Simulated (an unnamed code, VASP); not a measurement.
PbO in VASP and in the unnamed code

```
O Pb
1.0
     4.03424    0.00000    0.00000
     0.00000    6.41916    0.00000
     0.00000    0.00000   25.98290
O Pb
8 8
Direct
  0.50000 0.19188 0.28952
  0.00000 0.38591 0.35082
  0.50000 0.59075 0.40986
  0.00000 0.79116 0.47039
  0.50000 0.98622 0.52961
  0.00000 0.18662 0.59014
  0.50000 0.39146 0.64918
  0.00000 0.58550 0.71048
  0.00000 0.06388 0.31707
  0.50000 0.52765 0.31852
  0.00000 0.44858 0.43943
  0.50000 0.93007 0.44063
  0.00000 0.84730 0.55937
  0.50000 0.32879 0.56057
  0.00000 0.24973 0.68148
  0.50000 0.71350 0.68293
```

Alike in both runs: functional PBE; dispersion D3(BJ); k mesh 7 × 4 × 1; occupations gaussian, width 0.05 eV; no spin polarisation.

The unnamed code relaxed the structure, and its values are those at the end. VASP's run is a single point on that final structure, the one shown.

```csv
,VASP,unnamed code
version,VASP 6.6.1,unnamed code
potentials or method,"VASP PAW PBE potentials, release 64 (O, Pb_d), cutoff 520 eV","scalar-relativistic, plane waves, PAW"
valence electrons in the cell,160,160
```

|  | VASP | unnamed code | unnamed code less VASP |
| --- | --- | --- | --- |
| gap on the k mesh at the Fermi level (eV) | 1.60 | 1.60 | -0.002 |
| least direct gap on the mesh (eV) | 1.99 | 2.00 | +0.003 |
| rms of the force components (eV/Å) | 0.016 | 0.002 | -0.0140 |

The unnamed code's warnings: xc potential rough in thin density.

Neither program's run includes spin-orbit coupling.

Run times:

|  | VASP | unnamed code |
| --- | --- | --- |
| wall time | not given | 223 s |
| run on | 1 core | 4 threads |
| processor | Intel Xeon 6975P-C (Granite Rapids) | Arm Neoverse V1 |
| launch command | `mpirun -np 1 vasp_std > vasp.out` | `dft run input.yaml --threads 4 --pin off --max-ram 10240MiB --backend cpu --events-out ev --progress --plain --runs-dir out` |

Each run was timed once on a shared host, so it is rough. The unnamed code's time covers its whole relaxation, of 6 steps. The unnamed code was a development build.
